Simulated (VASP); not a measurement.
Write the native input for VASP 6.6.1 that does the following.

| Quantity | Value |
| --- | --- |
| Task | single point |
| Functional | PBE |
| Potentials or basis | VASP PAW PBE potentials, release 64 (K_sv) |
| Cutoff | 520 eV |
| k mesh | 4 × 4 × 10 |
| Occupations | gaussian, width 0.1 eV |
| Spin | no spin polarisation |
| Dipole correction | no |
| Further INCAR settings | ALGO = Fast; EDIFF = 1e-06; NBANDS = 10 |

The structure of K lies in POSCAR:

```
K
1.0
    9.8013076797      0.0000000000     -0.6047763354
    0.0000000000     10.1590328820      0.0000000000
   -0.2594758998      0.0000000000      4.2630160498
K
1
Direct
    0.0000000000      0.0000000000      0.0000000000
```

This cell differs from its parent crystal: strained.

These files were run (other wordings do the same):

INCAR

```
SYSTEM = K
PREC = Accurate ; ENCUT = 520
EDIFF = 1E-6 ; ISMEAR = 0
SIGMA = 0.1 ; LREAL = .False.
LASPH = .True. ; NELM = 80
ALGO = Fast ; ISIF = 2
LWAVE = .False. ; LCHARG = .False.
GGA = PE ; NBANDS = 10
```

KPOINTS

```
regular mesh
0
Gamma
  4 4 10
  0 0 0
```

Potentials or basis: VASP PAW PBE potentials, release 64 (K_sv).

Launch:

```sh
$ cat potpaw_PBE.64/K_sv/POTCAR > POTCAR
$ mpirun -np 1 vasp_std > vasp.out
```

Results of the run:

The pressure is 0.0 GPa.

Caveat: the cell differs from its parent crystal (strained).

It took 5.6 min on 1 thread of Intel(R) Xeon(R) Platinum 8488C (Sapphire Rapids), with other jobs on the host, peak memory 0.63 GiB.
